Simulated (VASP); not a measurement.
# Ge5Pt (P6/mmm) in VASP: single point with PBE

Aim: the single point of Ge5Pt with PBE.

All numbers are computed with VASP 6.6.1; they aren't measurements. Logs are shortened: lines on timing, memory, paths and dates and some standing lists are left out, and cuts for length are marked.

### 1 The cell of the first run

It takes space group P6/mmm (No. 191, hexagonal). Conventional cell: a = 4.558 Å, b = 4.558 Å, c = 6.266 Å, α = 90.00°, β = 90.00°, γ = 120.00°. Ge (site symmetry 3m) has 8 Ge at 2.63 to 3.47 Å and 3 Pt at 2.98 Å within 3.5 Å. Within 4.1 Å of Ge (site symmetry 6/mmm) lie 2 Pt at 3.13 Å and 12 Ge at 3.15 Å. Pt (site symmetry 6/mmm) has 14 Ge at 2.98 to 3.13 Å within 3.9 Å.

The cell was generated, and may not be a known phase.

### 2 Single point, PBE

The input, INCAR:

```
  PREC = Accurate
  ENCUT = 500
  EDIFF = 1E-6
  ISMEAR = 0
  SIGMA = 0.2
  LREAL = F
  LASPH = T
  NELM = 120
  ALGO = Normal
  ISIF = 2
  LWAVE = F
  LCHARG = F
  GGA = PE
  NBANDS = 49
  GGA_COMPAT = F
```

The input, KPOINTS:

```
regular mesh
0
Gamma
  5 5 2
```

The input, POSCAR:

```
Ge5Pt
1.0
    4.5580680408      0.0000000032      0.0000000000
   -2.2790340232      3.9474027139      0.0000000000
    0.0000000000      0.0000000000      6.2659264591
Ge Pt
5 1
Direct
    0.3333333333      0.6666666667      0.2234921134
    0.3333333333      0.6666666667      0.7765078866
    0.6666666667      0.3333333333      0.7765078866
    0.6666666667      0.3333333333      0.2234921134
    0.0000000000      0.0000000000      0.5000000000
    0.0000000000      0.0000000000      0.0000000000
```

Potentials or basis: VASP PAW PBE potentials, release 64 (Ge_d, Pt).

Started as:

```bash
$ cat potpaw_PBE.64/Ge_d/POTCAR potpaw_PBE.64/Pt/POTCAR > POTCAR
$ mpirun -np 1 vasp_std > vasp.out
```

OUTCAR:

```text
PREC = Accurate
   ENCUT = 500
   EDIFF = 1E-6
   ISMEAR = 0
   LREAL = F
   LASPH = T
   NELM = 120
   ISIF = 2
   GGA = PE

 ion  position               nearest neighbor table
   1  0.333  0.667  0.223-   4 2.63   4 2.63   4 2.63   2 2.80   6 2.98   6 2.98   6 2.98
   2  0.333  0.667  0.777-   3 2.63   3 2.63   3 2.63   1 2.80   6 2.98   6 2.98   6 2.98
   3  0.667  0.333  0.777-   2 2.63   2 2.63   2 2.63   4 2.80   6 2.98   6 2.98   6 2.98
   4  0.667  0.333  0.223-   1 2.63   1 2.63   1 2.63   3 2.80   6 2.98   6 2.98   6 2.98
   5  0.000  0.000  0.500-   6 3.13   6 3.13
   6  0.000  0.000  0.000-   1 2.98   2 2.98   3 2.98   4 2.98   3 2.98   4 2.98   1 2.98   2 2.98
                             3 2.98   4 2.98   1 2.98   2 2.98   5 3.13   5 3.13

  LATTYP: Found a hexagonal cell.
 ALAT       =     4.5580680408
 C/A-ratio  =     1.3746891014

  Lattice vectors:

 A1 = (   4.5580680408,   0.0000000032,   0.0000000000)
 A2 = (  -2.2790340232,   3.9474027139,   0.0000000000)
 A3 = (   0.0000000000,   0.0000000000,   6.2659264591)

Analysis of symmetry for initial positions (statically):
=====================================================================
 Subroutine PRICEL returns:
 Original cell was already a primitive cell.

 Routine SETGRP: Setting up the symmetry group for a
 hexagonal supercell.

 Subroutine GETGRP returns: Found 24 space group operations
 (whereof 24 operations were pure point group operations)
 out of a pool of 24 trial point group operations.

The static configuration has the point symmetry D_6h.

Analysis of symmetry for dynamics (positions and initial velocities):
=====================================================================
 Subroutine PRICEL returns:
 Original cell was already a primitive cell.

 Routine SETGRP: Setting up the symmetry group for a
 hexagonal supercell.

 Subroutine GETGRP returns: Found 24 space group operations
 (whereof 24 operations were pure point group operations)
 out of a pool of 24 trial point group operations.

The dynamic configuration has the point symmetry D_6h.

 Subroutine INISYM returns: Found 24 space group operations
 (whereof 24 operations are pure point group operations),
 and found     1 'primitive' translations

----------------------------------------------------------------------------------------

                                     Primitive cell

  volume of cell :     112.7399

  direct lattice vectors                    reciprocal lattice vectors
     4.558068041  0.000000003  0.000000000     0.219391196  0.126665566  0.000000000
    -2.279034023  3.947402714  0.000000000    -0.000000000  0.253331132  0.000000000
     0.000000000  0.000000000  6.265926459     0.000000000  0.000000000  0.159593319

  length of vectors
     4.558068041  4.558068041  6.265926459     0.253331132  0.253331132  0.159593319

  position of ions in fractional coordinates (direct lattice)
     0.333333333  0.666666667  0.223492113
     0.333333333  0.666666667  0.776507887
     0.666666667  0.333333333  0.776507887
     0.666666667  0.333333333  0.223492113
     0.000000000  0.000000000  0.500000000
     0.000000000  0.000000000  0.000000000

  ion indices of the primitive-cell ions
   primitive index   ion index
                 1           1
                 2           2
                 3           3
                 4           4
                 5           5
                 6           6

----------------------------------------------------------------------------------------

 KPOINTS: regular mesh

Automatic generation of k-mesh.
 Grid dimensions read from file:
 generate k-points for:    5    5    2

 Generating k-lattice:

  Cartesian coordinates                     Fractional coordinates (reciprocal lattice)
     0.043878239  0.025333113  0.000000000     0.200000000  0.000000000  0.000000000
    -0.000000000  0.050666226  0.000000000     0.000000000  0.200000000  0.000000000
     0.000000000  0.000000000  0.079796659     0.000000000  0.000000000  0.500000000

  Length of vectors
     0.050666226  0.050666226  0.079796659

  Shift w.r.t. Gamma in fractional coordinates (k-lattice)
     0.000000000  0.000000000  0.000000000

 Subroutine IBZKPT returns following result:
 ===========================================

 Found     10 irreducible k-points:

 Following reciprocal coordinates:
            Coordinates               Weight
  0.000000  0.000000  0.000000      1.000000
  0.200000  0.000000  0.000000      6.000000
  0.400000  0.000000  0.000000      6.000000
  0.200000  0.200000  0.000000      6.000000
  0.400000  0.200000  0.000000      6.000000
  0.000000  0.000000  0.500000      1.000000
  0.200000  0.000000  0.500000      6.000000
  0.400000  0.000000  0.500000      6.000000
  0.200000  0.200000  0.500000      6.000000
  0.400000  0.200000  0.500000      6.000000
   k-points           NKPTS =     10   k-points in BZ     NKDIM =     10   number of bands    NBANDS=     49
   number of dos      NEDOS =    301   number of ions     NIONS =      6
   total plane-waves  NPLWV =  62208
   dimension x,y,z NGX =    36 NGY =   36 NGZ =   48
   dimension x,y,z NGXF=    72 NGYF=   72 NGZF=   96
   ions per type =               5   1
   NGX,Y,Z   is equivalent  to a cutoff of  13.13, 13.13, 12.74 a.u.
   NGXF,Y,Z  is equivalent  to a cutoff of  26.26, 26.26, 25.47 a.u.
 SYSTEM =  unknown system
   PREC   = accura    normal or accurate (medium, high low for compatibility)
   ISTART =      0    job   : 0-new  1-cont  2-samecut
   ICHARG =      2    charge: 1-file 2-atom 10-const
   ISPIN  =      1    spin polarized calculation?
   LNONCOLLINEAR =      F non collinear calculations
   LSORBIT =      F    spin-orbit coupling
   LASPH  =      T    aspherical Exc in radial PAW
   ENCUT  =  500.0 eV  36.75 Ry    6.06 a.u.   8.31  8.31 11.42*2*pi/ulx,y,z
   NELM   =    120;   NELMIN=  2; NELMDL= -5     # of ELM steps
   EDIFF  = 0.1E-05   stopping-criterion for ELM
   LREAL  =      F    real-space projection
   EDIFFG = 0.1E-04   stopping-criterion for IOM
   NSW    =      0    number of steps for IOM
   IBRION =     -1    ionic relax: 0-MD 1-quasi-New 2-CG
   NFREE  =      0    steps in history (QN), initial steepest desc. (CG)
   ISIF   =      2    stress and relaxation
   ISYM   =      2    0-nonsym 1-usesym 2-fastsym
   POTIM  = 0.5000    time-step for ionic-motion
   TEBEG  =    0.0;   TEEND  =   0.0 temperature during run
   PSTRESS=    0.0 pullay stress
   NELECT =      80.0000    total number of electrons
   NUPDOWN=      -1.0000    fix difference up-down
   EMIN   =  10.00;   EMAX   =-10.00  energy-range for DOS
   EFERMI =   0.00;   METHOD = LEGACY
   ISMEAR =     0;   SIGMA  =   0.20  broadening in eV -4-tet -1-fermi 0-gaus
   EFERMI_NEDOS =   21; number of points for ismear=-14 and -15
   IALGO  =     38    algorithm
   IMIX   =      4    mixing-type and parameters
     AMIX     =   0.40;   BMIX     =  1.00
     AMIX_MAG =   1.60;   BMIX_MAG =  1.00
  volume/ion in A,a.u.               =      18.79       126.80
  Fermi-wavevector in a.u.,A,eV,Ry     =   1.460200  2.759378 29.010121  2.132184
  Thomas-Fermi vector in A             =   2.576677
   LORBIT       =      0    0 simple, 1 ext, 2 COOP (PROOUT), +10 PAW based schemes
   GGA     = PE    functional components
   LHFCALC =     F    Hartree Fock is set to
   AEXX    =    0.0000 exact exchange contribution
   IVDW    =     0    specifies the selected vdW correction
   LEPSILON=     F    determine dielectric tensor
   LRPA    =     F    only Hartree local field effects (RPA)
 non-spin polarized calculation
 Gauss-broadening in eV      SIGMA  =   0.20
  energy-cutoff  :      500.00
  volume of cell :      112.74
 maximum number of plane-waves:      2878
 NGX is ok and might be reduce to    36

 number of electron      80.0000022 magnetization

 Free energy of the ion-electron system (eV)
  ---------------------------------------------------
  ext. energy  EPLUGINS =         0.00000000
  ---------------------------------------------------
  free energy    TOTEN  =       -26.97171279 eV

  energy without entropy =      -26.90372167  energy(sigma->0) =      -26.93771723

 E-fermi :   6.9539     XC(G=0): -11.4174

 val. band max:        6.8942310006   @ k =   0.4000   0.0000   0.0000
 cond. band min:       6.9791326586   @ k =   0.0000   0.0000   0.5000
 fundamental gap:      0.0849016580
 Fermi energy:         6.9538906346

 k-point     1 :       0.0000    0.0000    0.0000
  band No.  band energies     occupation
      1     -17.9711      2.00000
      2     -17.9706      2.00000
      3     -17.9706      2.00000
      4     -17.9473      2.00000
      5     -17.9473      2.00000
      6     -17.7513      2.00000
[... 41 lines left out ...]
     48      10.4003      0.00000
     49      11.2193      0.00000

 k-point     2 :       0.2000    0.0000    0.0000
  band No.  band energies     occupation
      1     -17.9706      2.00000
      2     -17.9706      2.00000
      3     -17.9703      2.00000
      4     -17.9464      2.00000
      5     -17.9464      2.00000
      6     -17.7510      2.00000
[... 41 lines left out ...]
     48      11.7986      0.00000
     49      12.8642      0.00000

 k-point     3 :       0.4000    0.0000    0.0000
  band No.  band energies     occupation
      1     -17.9707      2.00000
      2     -17.9699      2.00000
      3     -17.9688      2.00000
      4     -17.9453      2.00000
      5     -17.9449      2.00000
      6     -17.7564      2.00000
[... 41 lines left out ...]
     48      13.0138      0.00000
     49      13.0784      0.00000

 k-point     4 :       0.2000    0.2000    0.0000
  band No.  band energies     occupation
      1     -17.9701      2.00000
      2     -17.9701      2.00000
      3     -17.9696      2.00000
      4     -17.9454      2.00000
      5     -17.9453      2.00000
      6     -17.7590      2.00000
[... 249 lines left out ...]
     48      12.4618      0.00000
     49      13.0902      0.00000

 k-point     9 :       0.2000    0.2000    0.5000
  band No.  band energies     occupation
      1     -17.9702      2.00000
      2     -17.9697      2.00000
      3     -17.9695      2.00000
      4     -17.9453      2.00000
      5     -17.9452      2.00000
      6     -17.7553      2.00000
[... 41 lines left out ...]
     48      11.8747      0.00000
     49      12.5072      0.00000

 k-point    10 :       0.4000    0.2000    0.5000
  band No.  band energies     occupation
      1     -17.9699      2.00000
      2     -17.9693      2.00000
      3     -17.9687      2.00000
      4     -17.9449      2.00000
      5     -17.9446      2.00000
      6     -17.7690      2.00000
[... 41 lines left out ...]
     48      12.4578      0.00000
     49      12.8481      0.00000

------------------------ aborting loop because EDIFF is reached ----------------------------------------

  FORCE on cell =-STRESS in cart. coord.  units (eV):
  Direction    XX          YY          ZZ          XY          YZ          ZX
  --------------------------------------------------------------------------------------
  -------------------------------------------------------------------------------------
  Total        0.4080295      0.4080295     -0.0635185     -0.0000000      0.0000000      0.0000000
  in kB        5.7986198      5.7986198     -0.9026788     -0.0000000      0.0000000      0.0000000
  external PRESSURE =       3.5648536 kB  Pullay stress =       0.0000000 kB

 VOLUME and BASIS-vectors are now :
 -----------------------------------------------------------------------------
  energy-cutoff  :      500.00
  volume of cell :      112.74
      direct lattice vectors                 reciprocal lattice vectors
     4.558068041  0.000000003  0.000000000     0.219391196  0.126665566  0.000000000
    -2.279034023  3.947402714  0.000000000    -0.000000000  0.253331132  0.000000000
     0.000000000  0.000000000  6.265926459     0.000000000  0.000000000  0.159593319

 POSITION                                       TOTAL-FORCE (eV/Angst)
 -----------------------------------------------------------------------------------
     -0.00000      2.63160      1.40039         0.000000      0.000000      0.006791
     -0.00000      2.63160      4.86554        -0.000000      0.000000     -0.006791
      2.27903      1.31580      4.86554         0.000000     -0.000000     -0.006791
      2.27903      1.31580      1.40039         0.000000     -0.000000      0.006791
      0.00000      0.00000      3.13296         0.000000     -0.000000      0.000000
      0.00000      0.00000      0.00000         0.000000     -0.000000      0.000000
 -----------------------------------------------------------------------------------
    total drift:                                0.000000     -0.000000      0.000000

  FREE ENERGIE OF THE ION-ELECTRON SYSTEM (eV)
  ---------------------------------------------------
  free  energy   TOTEN  =       -26.9717127877 eV

  energy  without entropy=      -26.9037216655  energy(sigma->0) =      -26.93771723
```

Wall time 58 s (1 thread of Intel Xeon (Emerald Rapids), shared host); peak memory 0.25 GiB.

What came out:

```
Free energy            : -26.9717 eV
Pressure               : 0.4 GPa
Largest force          : 0.007 eV/Å
Band gap on the k mesh : zero (bands 40 and 41 overlap by 0.45 eV)
```

Forces on the atoms (eV/Å):
```
Ge   0.000  0.000  0.007
Ge   0.000  0.000 -0.007
Ge   0.000  0.000 -0.007
Ge   0.000  0.000  0.007
Ge   0.000  0.000  0.000
Pt   0.000  0.000  0.000
```

Stress tensor (GPa, compression positive):
```
 0.58  0.00  0.00
 0.00  0.58  0.00
 0.00  0.00 -0.09
```

Levels at points of the mesh, in eV from the Fermi level:
```csv
k point,band 36,band 37,band 38,band 39,band 40,band 41,band 42,band 43,band 44,band 45
"(0.00, 0.00, 0.00)",-2.26,-1.35,-1.35,-0.96,-0.96,-0.43,-0.43,0.62,0.87,3.07
"(0.00, 0.00, 0.50)",-1.64,-1.64,-1.56,-0.08,0.03,0.03,0.11,0.11,0.46,0.46
```

Caveat: the k points lie up to 0.50 Å⁻¹ apart; spin-orbit coupling is left out, which moves the levels of the heavy elements.

The gap in the log of VASP goes by the Fermi energy; the results here count the filled bands.